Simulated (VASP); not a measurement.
# CmC2 (I4/mmm) in VASP: single point with PBE

Aim: the single point of CmC2 with PBE.

All numbers are computed with VASP 6.6.1; they aren't measurements. Logs are shortened: lines on timing, memory, paths and dates and some standing lists are left out, and cuts for length are marked.

### 1 The cell of the first run

The structure is tetragonal, space group I4/mmm (No. 139). Conventional cell: a = 3.745 Å, b = 3.745 Å, c = 6.294 Å, α = 90.00°, β = 90.00°, γ = 90.00°. Cm (site symmetry 4/mmm) has 10 C at 2.50 to 2.73 Å within 3.3 Å. C (site symmetry 4mm) has 1 C at 1.30 Å within 1.7 Å.

### 2 Single point, PBE, collinear spin

INCAR reads:

```
SYSTEM = CmC2
PREC     = Accurate       ! precision mode
ENCUT    = 520            ! plane-wave cutoff, eV
EDIFF    = 1E-6           ! SCF threshold, eV
ISMEAR   = 0              ! smearing method
SIGMA    = 0.05           ! smearing width, eV
LREAL    = .False.        ! projectors in reciprocal space
LASPH    = .True.         ! aspherical terms in the spheres
NELM     = 150            ! most SCF steps
ALGO     = Normal         ! electronic algorithm
ISIF     = 2              ! what is computed and relaxed
LWAVE    = .False.        ! write WAVECAR
LCHARG   = .False.        ! write CHGCAR
ISPIN    = 2              ! spin polarisation
MAGMOM   = 6.9 0 0        ! initial moments
LORBIT   = 11             ! projections on sites
LMAXMIX  = 6              ! l up to which the mixer works
GGA      = PE             ! functional
NBANDS   = 24             ! bands
```

KPOINTS reads:

```
Automatic mesh
0
Gamma
  12 12 12
  0 0 0
```

POSCAR reads:

```
CmC2
1.0
   -1.8726417710      1.8726417710      3.1471820382
    1.8726417710     -1.8726417710      3.1471820382
    1.8726417710      1.8726417710     -3.1471820382
Cm C
1 2
Direct
    0.0000000000      0.0000000000      0.0000000000
    0.3964168786      0.3964168786      0.0000000000
    0.6035831214      0.6035831214      0.0000000000
```

Potentials or basis: VASP PAW PBE potentials, release 64 (Cm, C).

On the command line:

```
cat potpaw_PBE.64/Cm/POTCAR potpaw_PBE.64/C/POTCAR > POTCAR
mpirun -np 1 vasp_std > vasp.out
```

OUTCAR:

```text
SYSTEM = CmC2
   PREC = Accurate
   ENCUT = 520
   EDIFF = 1E-6
   ISMEAR = 0
   LREAL = .False.
   LASPH = .True.
   NELM = 150
   ISIF = 2
   ISPIN = 2
   LORBIT = 11
   GGA = PE

 ion  position               nearest neighbor table
   1  0.000  0.000  0.000-   2 2.50   3 2.50   3 2.73   2 2.73   3 2.73   3 2.73   3 2.73   2 2.73
                             2 2.73   2 2.73
   2  0.396  0.396  0.000-   3 1.30   1 2.50   1 2.73   1 2.73   1 2.73   1 2.73
   3  0.604  0.604  0.000-   2 1.30   1 2.50   1 2.73   1 2.73   1 2.73   1 2.73

  LATTYP: Found a body centered tetragonal cell.
 ALAT       =     3.7452835420
 C/A-ratio  =     1.6806108285

  Lattice vectors:

 A1 = (  -1.8726417710,   1.8726417710,   3.1471820382)
 A2 = (   1.8726417710,  -1.8726417710,   3.1471820382)
 A3 = (   1.8726417710,   1.8726417710,  -3.1471820382)

Analysis of symmetry for initial positions (statically):
=====================================================================
 Subroutine PRICEL returns:
 Original cell was already a primitive cell.

 Routine SETGRP: Setting up the symmetry group for a
 body centered tetragonal supercell.

 Subroutine GETGRP returns: Found 16 space group operations
 (whereof 16 operations were pure point group operations)
 out of a pool of 16 trial point group operations.

The static configuration has the point symmetry D_4h.

Analysis of symmetry for dynamics (positions and initial velocities):
=====================================================================
 Subroutine PRICEL returns:
 Original cell was already a primitive cell.

 Routine SETGRP: Setting up the symmetry group for a
 body centered tetragonal supercell.

 Subroutine GETGRP returns: Found 16 space group operations
 (whereof 16 operations were pure point group operations)
 out of a pool of 16 trial point group operations.

The dynamic configuration has the point symmetry D_4h.

Analysis of structural, dynamic, and magnetic symmetry:
=====================================================================
 Subroutine PRICEL returns:
 Original cell was already a primitive cell.

 Routine SETGRP: Setting up the symmetry group for a
 body centered tetragonal supercell.

 Subroutine GETGRP returns: Found 16 space group operations
 (whereof 16 operations were pure point group operations)
 out of a pool of 16 trial point group operations.

The overall configuration has the point symmetry D_4h.
[... 124 lines left out ...]
  Thomas-Fermi vector in A             =   2.497880
   LORBIT       =     11    0 simple, 1 ext, 2 COOP (PROOUT), +10 PAW based schemes
   GGA     = PE    functional components
   LHFCALC =     F    Hartree Fock is set to
   AEXX    =    0.0000 exact exchange contribution
   IVDW    =     0    specifies the selected vdW correction
   LEPSILON=     F    determine dielectric tensor
   LRPA    =     F    only Hartree local field effects (RPA)
 spin polarized calculation
 Gauss-broadening in eV      SIGMA  =   0.05
  energy-cutoff  :      520.00
  volume of cell :       44.15
 maximum number of plane-waves:      1204
   NGX = 15   NGY = 15   NGZ = 15

 number of electron      26.0000000 magnetization       6.7284541

 Free energy of the ion-electron system (eV)
  ---------------------------------------------------
  ext. energy  EPLUGINS =         0.00000000
  ---------------------------------------------------
  free energy    TOTEN  =       -36.28251701 eV

  energy without entropy =      -36.28137401  energy(sigma->0) =      -36.28194551

 E-fermi :   8.6658     XC(G=0): -11.3332

 val. band max:        8.6650733236   @ k =  -0.1667  -0.2500   0.1667
 cond. band min:       8.6683788915   @ k =  -0.0833   0.0833   0.0833
 fundamental gap:      0.0033055679
 Fermi energy:         8.6657900329

 spin component 1

 k-point     1 :       0.0000    0.0000    0.0000
  band No.  band energies     occupation
      1     -43.1045      1.00000
      2     -12.8589      1.00000
      3     -12.8589      1.00000
      4     -12.6526      1.00000
      5      -6.7721      1.00000
      6       2.8579      1.00000
[... 637 lines left out ...]
     23      16.7470      0.00000
     24      17.1949      0.00000

 [... further k-points ...]

 spin component 2

 k-point     1 :       0.0000    0.0000    0.0000
  band No.  band energies     occupation
      1     -39.4791      1.00000
      2     -10.2250      1.00000
      3     -10.2250      1.00000
      4     -10.0421      1.00000
      5      -6.7333      1.00000
      6       3.0515      1.00000
[... 637 lines left out ...]
     23      17.5500      0.00000
     24      18.2667      0.00000

 [... further k-points ...]

------------------------ aborting loop because EDIFF is reached ----------------------------------------

  FORCE on cell =-STRESS in cart. coord.  units (eV):
  Direction    XX          YY          ZZ          XY          YZ          ZX
  --------------------------------------------------------------------------------------
  -------------------------------------------------------------------------------------
  Total       -0.1502358     -0.1502358     -0.0766941      0.0000000     -0.0000000      0.0000000
  in kB       -5.4524649     -5.4524649     -2.7834355      0.0000000     -0.0000000      0.0000000
  external PRESSURE =      -4.5627884 kB  Pullay stress =       0.0000000 kB

 VOLUME and BASIS-vectors are now :
 -----------------------------------------------------------------------------
  energy-cutoff  :      520.00
  volume of cell :       44.15
      direct lattice vectors                 reciprocal lattice vectors
    -1.872641771  1.872641771  3.147182038     0.000000000  0.267002482  0.158872284
     1.872641771 -1.872641771  3.147182038     0.267002482  0.000000000  0.158872284
     1.872641771  1.872641771 -3.147182038     0.267002482  0.267002482  0.000000000

 POSITION                                       TOTAL-FORCE (eV/Angst)
 -----------------------------------------------------------------------------------
      0.00000      0.00000      0.00000         0.000000      0.000000     -0.000000
      0.00000      0.00000      2.49519        -0.000000     -0.000000     -0.218751
      0.00000      0.00000      3.79917         0.000000      0.000000      0.218751
 -----------------------------------------------------------------------------------
    total drift:                               -0.000000     -0.000000     -0.000000

  FREE ENERGIE OF THE ION-ELECTRON SYSTEM (eV)
  ---------------------------------------------------
  free  energy   TOTEN  =       -36.2825170050 eV

  energy  without entropy=      -36.2813740102  energy(sigma->0) =      -36.28194551

 total charge

# of ion       s       p       d       f       tot
--------------------------------------------------
    1        2.133   6.289   0.734   7.026  16.182
    2        0.917   1.579   0.000   0.000   2.496
    3        0.917   1.579   0.000   0.000   2.496
--------------------------------------------------
tot          3.967   9.448   0.734   7.026  21.174

 magnetization (x)

# of ion       s       p       d       f       tot
--------------------------------------------------
    1        0.017  -0.095   0.096   6.541   6.560
    2       -0.006  -0.023   0.000   0.000  -0.029
    3       -0.006  -0.023   0.000   0.000  -0.029
--------------------------------------------------
tot          0.005  -0.141   0.096   6.541   6.502
```

OSZICAR:

```text
N       E                     dE             d eps       ncg     rms          rms(c)
DAV:   1     0.177084627036E+03    0.17708E+03   -0.11411E+04 16272   0.140E+03
DAV:   2    -0.951508234838E+01   -0.18660E+03   -0.16767E+03 17528   0.289E+02
DAV:   3    -0.373401605429E+02   -0.27825E+02   -0.27329E+02 19808   0.107E+02
DAV:   4    -0.387613988662E+02   -0.14212E+01   -0.14188E+01 22240   0.218E+01
DAV:   5    -0.387759422215E+02   -0.14543E-01   -0.14537E-01 20720   0.228E+00    0.343E+01
DAV:   6    -0.366817411654E+02    0.20942E+01   -0.12440E+01 19040   0.412E+01    0.283E+01
DAV:   7    -0.363354121521E+02    0.34633E+00   -0.16223E+00 21632   0.147E+01    0.156E+01
DAV:   8    -0.362889117736E+02    0.46500E-01   -0.68076E-01 21384   0.594E+00    0.940E+00
DAV:   9    -0.362851943689E+02    0.37174E-02   -0.12025E-01 21680   0.333E+00    0.353E+00
DAV:  10    -0.362815303570E+02    0.36640E-02   -0.30356E-02 20128   0.104E+00    0.164E+00
DAV:  11    -0.362823235313E+02   -0.79317E-03   -0.38627E-03 20568   0.423E-01    0.427E-01
DAV:  12    -0.362824823498E+02   -0.15882E-03   -0.99573E-04 21936   0.303E-01    0.382E-01
DAV:  13    -0.362825225688E+02   -0.40219E-04   -0.23401E-04 22280   0.162E-01    0.476E-02
DAV:  14    -0.362825179994E+02    0.45695E-05   -0.46949E-05 22984   0.585E-02    0.282E-02
DAV:  15    -0.362825170050E+02    0.99438E-06   -0.79717E-06 24040   0.215E-02
   1 F= -.36282517E+02 E0= -.36281946E+02  d E =-.114299E-02  mag=     6.7279
```

Run time: 2.2 min. Hardware: 1 thread of Intel Xeon 6975P-C (Granite Rapids), shared host; peak memory 0.42 GiB.

Results:

| Item | Value |
| --- | --- |
| Free energy | -36.2825 eV |
| Pressure | -0.5 GPa |
| Largest force | 0.219 eV/Å |
| Net moment | 6.73 μB per cell |
| Site moments | Cm +6.56; C -0.03 μB |
| Valence electrons inside the program's atomic spheres | Cm 16.18; C 2.50 |

Forces in eV/Å, atoms in the order of the input:
```
Cm   0.000  0.000  0.000
C    0.000  0.000 -0.219
C    0.000  0.000  0.219
```

Levels at points of the mesh, in eV from the Fermi level:
Spin up:
```csv
k point,band 12,band 13,band 14,band 15,band 16,band 17,band 18,band 19,band 20,band 21
"(0.00, 0.00, 0.00)",-2.33,-2.33,-1.30,-1.13,-1.13,-0.51,-0.51,0.22,2.12,3.42
"(0.50, 0.00, 0.00)",-2.70,-2.50,-2.38,-2.32,-1.55,2.82,3.55,3.65,4.01,4.15
"(0.50, 0.50, 0.00)",-2.63,-2.56,-2.41,-2.36,-1.72,-1.70,2.74,4.81,5.90,6.39
"(0.50, 0.50, 0.50)",-2.46,-2.46,-2.46,-1.57,-1.57,-1.14,2.91,4.19,4.19,4.28
```
Spin down:
```csv
k point,band 6,band 7,band 8,band 9,band 10,band 11,band 12,band 13,band 14,band 15
"(0.00, 0.00, 0.00)",-5.61,-5.19,-3.43,-3.43,-0.08,-0.08,0.80,1.38,1.44,1.56
"(0.50, 0.00, 0.00)",-7.44,-5.32,-4.72,-2.60,0.16,0.50,0.94,1.36,1.41,1.56
"(0.50, 0.50, 0.00)",-5.43,-3.98,-3.88,-3.29,-2.47,1.08,1.14,1.16,1.32,1.43
"(0.50, 0.50, 0.50)",-6.01,-3.70,-3.70,-2.68,-0.19,1.19,1.22,1.27,1.31,1.31
```

Caveat: the magnetic or orbital state may not be the lowest; spin-orbit coupling is left out, which moves the levels of the heavy elements.
